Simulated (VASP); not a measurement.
# CaBr in VASP: a series of runs

Runs on CaBr. Level: PBE. Tasks: single point.

Everything below comes from runs of VASP 6.6.1. Logs are shortened: lines on timing, memory, paths and dates and some standing lists are left out, and cuts for length are marked.

## 1. The cell of the first run

Symmetry: P-6m2, No. 187, hexagonal system. Conventional cell: a = 3.917 Å, b = 3.917 Å, c = 4.341 Å, α = 90.00°, β = 90.00°, γ = 120.00°. Within 4.1 Å of Br (site symmetry -6m2) lie 6 Ca at 3.13 Å and 6 Br at 3.92 Å. Within 4.1 Å of Ca (site symmetry -6m2) lie 6 Br at 3.13 Å and 6 Ca at 3.92 Å.

## 2. Single point, PBE

Input file INCAR:

```
SYSTEM = CaBr
PREC = Accurate ; ENCUT = 500
EDIFF = 1E-6 ; ISMEAR = -1
SIGMA = 0.05 ; LREAL = .FALSE.
LASPH = .TRUE. ; NELM = 120
ALGO = Normal ; ISIF = 2
LWAVE = .FALSE. ; LCHARG = .TRUE.
GGA = PE ; LELF = .TRUE.
LVHAR = .TRUE. ; NBANDS = 16
GGA_COMPAT = .FALSE.
```

Input file KPOINTS:

```
Automatic mesh
0
G
  7 7 5
  0 0 0
```

Input file POSCAR:

```
CaBr
1.0
    3.9170223818      0.0000000000      0.0000000000
   -1.9585111909      3.3922408898      0.0000000000
    0.0000000000      0.0000000000      4.3410340000
Br Ca
1 1
Direct
    0.3333333333      0.6666666667      0.5000000000
    0.0000000000      0.0000000000      0.0000000000
```

Potentials or basis: VASP PAW PBE potentials, release 64 (Br, Ca_sv).

The run is started by

```console
$ cat potpaw_PBE.64/Br/POTCAR potpaw_PBE.64/Ca_sv/POTCAR > POTCAR
$ mpirun -np 1 vasp_std > vasp.out
```

OUTCAR:

```text
SYSTEM = CaBr
   PREC = Accurate
   ENCUT = 500
   EDIFF = 1E-6
   ISMEAR = -1
   LREAL = .FALSE.
   LASPH = .TRUE.
   NELM = 120
   ISIF = 2
   GGA = PE

 ion  position               nearest neighbor table
   1  0.333  0.667  0.500-
   2  0.000  0.000  0.000-

  LATTYP: Found a hexagonal cell.
 ALAT       =     3.9170223818
 C/A-ratio  =     1.1082484543

  Lattice vectors:

 A1 = (   3.9170223818,   0.0000000000,   0.0000000000)
 A2 = (  -1.9585111909,   3.3922408898,   0.0000000000)
 A3 = (   0.0000000000,   0.0000000000,   4.3410340000)

Analysis of symmetry for initial positions (statically):
=====================================================================
 Subroutine PRICEL returns:
 Original cell was already a primitive cell.

 Routine SETGRP: Setting up the symmetry group for a
 hexagonal supercell.

 Subroutine GETGRP returns: Found 12 space group operations
 (whereof 12 operations were pure point group operations)
 out of a pool of 24 trial point group operations.

The static configuration has the point symmetry D_3h.

Analysis of symmetry for dynamics (positions and initial velocities):
=====================================================================
 Subroutine PRICEL returns:
 Original cell was already a primitive cell.

 Routine SETGRP: Setting up the symmetry group for a
 hexagonal supercell.

 Subroutine GETGRP returns: Found 12 space group operations
 (whereof 12 operations were pure point group operations)
 out of a pool of 24 trial point group operations.

The dynamic configuration has the point symmetry D_3h.

 Subroutine INISYM returns: Found 12 space group operations
 (whereof 12 operations are pure point group operations),
 and found     1 'primitive' translations

----------------------------------------------------------------------------------------

                                     Primitive cell

  volume of cell :      57.6814

  direct lattice vectors                    reciprocal lattice vectors
     3.917022382  0.000000000  0.000000000     0.255295963  0.147395193  0.000000000
    -1.958511191  3.392240890  0.000000000     0.000000000  0.294790386  0.000000000
     0.000000000  0.000000000  4.341034000     0.000000000  0.000000000  0.230359864

  length of vectors
     3.917022382  3.917022382  4.341034000     0.294790386  0.294790386  0.230359864

  position of ions in fractional coordinates (direct lattice)
     0.333333333  0.666666667  0.500000000
[... 69 lines left out ...]
   ISTART =      0    job   : 0-new  1-cont  2-samecut
   ICHARG =      2    charge: 1-file 2-atom 10-const
   ISPIN  =      1    spin polarized calculation?
   LNONCOLLINEAR =      F non collinear calculations
   LSORBIT =      F    spin-orbit coupling
   LASPH  =      T    aspherical Exc in radial PAW
   ENCUT  =  500.0 eV  36.75 Ry    6.06 a.u.   7.14  7.14  7.91*2*pi/ulx,y,z
   NELM   =    120;   NELMIN=  2; NELMDL= -5     # of ELM steps
   EDIFF  = 0.1E-05   stopping-criterion for ELM
   LREAL  =      F    real-space projection
[... 7 lines left out ...]
   TEBEG  =    0.0;   TEEND  =   0.0 temperature during run
   PSTRESS=    0.0 pullay stress
   NELECT =      17.0000    total number of electrons
   NUPDOWN=      -1.0000    fix difference up-down
   EMIN   =  10.00;   EMAX   =-10.00  energy-range for DOS
   EFERMI =   0.00;   METHOD = LEGACY
   ISMEAR =    -1;   SIGMA  =   0.05  broadening in eV -4-tet -1-fermi 0-gaus
   EFERMI_NEDOS =   21; number of points for ismear=-14 and -15
   IALGO  =     38    algorithm
   IMIX   =      4    mixing-type and parameters
     AMIX     =   0.40;   BMIX     =  1.00
     AMIX_MAG =   1.60;   BMIX_MAG =  1.00
  volume/ion in A,a.u.               =      28.84       194.63
  Fermi-wavevector in a.u.,A,eV,Ry     =   1.089463  2.058787 16.149159  1.186930
  Thomas-Fermi vector in A             =   2.225667
   LORBIT       =      0    0 simple, 1 ext, 2 COOP (PROOUT), +10 PAW based schemes
   GGA     = PE    functional components
   LHFCALC =     F    Hartree Fock is set to
   AEXX    =    0.0000 exact exchange contribution
   IVDW    =     0    specifies the selected vdW correction
   LEPSILON=     F    determine dielectric tensor
   LRPA    =     F    only Hartree local field effects (RPA)
 non-spin polarized calculation
  energy-cutoff  :      500.00
  volume of cell :       57.68
 maximum number of plane-waves:      1477
 NGX is ok and might be reduce to    30
   NGX = 15   NGY = 15   NGZ = 15

 number of electron      16.9999998 magnetization

 Free energy of the ion-electron system (eV)
  ---------------------------------------------------
  ext. energy  EPLUGINS =         0.00000000
  ---------------------------------------------------
  free energy    TOTEN  =        -6.05101712 eV

  energy without entropy =       -6.02841726  energy(sigma->0) =       -6.03971719

 E-fermi :   4.6672     XC(G=0):  -8.8089

 val. band max:        4.6587924748   @ k =   0.2857  -0.0000   0.4000
 cond. band min:       4.7260793675   @ k =   0.2857   0.1429   0.0000
 fundamental gap:      0.0672868928
 Fermi energy:         4.6672142335

 k-point     1 :       0.0000    0.0000    0.0000
  band No.  band energies     occupation
      1     -37.7354      2.00000
      2     -18.8051      2.00000
      3     -18.6833      2.00000
      4     -18.6833      2.00000
      5     -12.9641      2.00000
      6      -0.9038      2.00000
[... 433 lines left out ...]
      3     -18.7749      2.00000
      4     -18.7431      2.00000
      5     -12.5623      2.00000
      6      -1.6146      2.00000
[... 8 lines left out ...]
     15       9.1485      0.00000
     16      10.4152      0.00000

------------------------ aborting loop because EDIFF is reached ----------------------------------------

  FORCE on cell =-STRESS in cart. coord.  units (eV):
  Direction    XX          YY          ZZ          XY          YZ          ZX
  --------------------------------------------------------------------------------------
  -------------------------------------------------------------------------------------
  Total        0.0564211      0.0564211      0.2861371      0.0000000      0.0000000      0.0000000
  in kB        1.5671709      1.5671709      7.9478345      0.0000000      0.0000000      0.0000000
  external PRESSURE =       3.6940588 kB  Pullay stress =       0.0000000 kB

 VOLUME and BASIS-vectors are now :
 -----------------------------------------------------------------------------
  energy-cutoff  :      500.00
  volume of cell :       57.68
      direct lattice vectors                 reciprocal lattice vectors
     3.917022382  0.000000000  0.000000000     0.255295963  0.147395193  0.000000000
    -1.958511191  3.392240890  0.000000000     0.000000000  0.294790386  0.000000000
     0.000000000  0.000000000  4.341034000     0.000000000  0.000000000  0.230359864

 POSITION                                       TOTAL-FORCE (eV/Angst)
 -----------------------------------------------------------------------------------
     -0.00000      2.26149      2.17052         0.000000      0.000000      0.000000
      0.00000      0.00000      0.00000        -0.000000      0.000000      0.000000
 -----------------------------------------------------------------------------------
    total drift:                                0.000000     -0.000000     -0.000000

  FREE ENERGIE OF THE ION-ELECTRON SYSTEM (eV)
  ---------------------------------------------------
  free  energy   TOTEN  =        -6.0510171240 eV

  energy  without entropy=       -6.0284172648  energy(sigma->0) =       -6.03971719
```

Run time: 39 s. Hardware: 1 thread of Intel Xeon 8481C, shared host; peak memory 0.18 GiB.

What came out:

| Item | Value |
| --- | --- |
| Free energy | -6.0510 eV |
| Pressure | 0.4 GPa |
| Band gap on the k mesh | zero (an odd number of electrons rules out a gap without spin polarisation) |

Stress tensor (GPa, compression positive):
```
0.16 0.00 0.00
0.00 0.16 0.00
0.00 0.00 0.79
```

Caveat: an odd number of electrons without spin polarisation forces a metal; a magnetic or distorted state may lie lower.

## 3. Single point, PBE

Input file INCAR:

```
SYSTEM = CaBr
  PREC = Accurate
  ENCUT = 500
  EDIFF = 1E-6
  ISMEAR = -1
  SIGMA = 0.05
  LREAL = .False.
  LASPH = .True.
  NELM = 120
  ALGO = Normal
  ISIF = 2
  LWAVE = .False.
  LCHARG = .False.
  GGA = PE
  NBANDS = 16
  GGA_COMPAT = .False.
```

Input file KPOINTS:

```
regular mesh
0
Gamma
  7 7 5
  0 0 0
```

Input file POSCAR:

```
CaBr
1.0
    3.9170223818      0.0391702238      0.0000000000
   -1.9245887820      3.3726557779      0.0000000000
    0.0000000000      0.0000000000      4.3410340000
Br Ca
1 1
Direct
    0.3333333333      0.6666666667      0.5000000000
    0.0000000000      0.0000000000      0.0000000000
```

Potentials or basis: VASP PAW PBE potentials, release 64 (Br, Ca_sv).

The run is started by

```console
$ cat potpaw_PBE.64/Br/POTCAR potpaw_PBE.64/Ca_sv/POTCAR > POTCAR
$ mpirun -np 1 vasp_std > vasp.out
```

Run time: 58 s. Hardware: 1 thread of Intel Xeon 8481C, shared host; peak memory 0.21 GiB.

Results (log left out):

| Property | Result |
| --- | --- |
| Free energy | -6.0499 eV |
| Pressure | 0.4 GPa |
| Largest force | 0.007 eV/Å |
| Band gap on the k mesh | zero (an odd number of electrons rules out a gap without spin polarisation) |

Forces in eV/Å, atoms in the order of the input:
```
Br   0.007 -0.001  0.000
Ca  -0.007  0.001  0.000
```

Stress tensor (GPa, compression positive):
```
 0.17 -0.32  0.00
-0.32  0.18  0.00
 0.00  0.00  0.80
```

Levels at points of the mesh, in eV from the Fermi level:
```
           k point  band 6  band 7  band 8  band 9  band 10  band 11  band 12  band 13
(0.00, 0.00, 0.00)   -5.57   -4.63   -4.56   -1.84     0.52     2.22     2.37     2.79
```

Caveat: an odd number of electrons without spin polarisation forces a metal; a magnetic or distorted state may lie lower.

The gap in the log of VASP goes by the Fermi energy; the results here count the filled bands.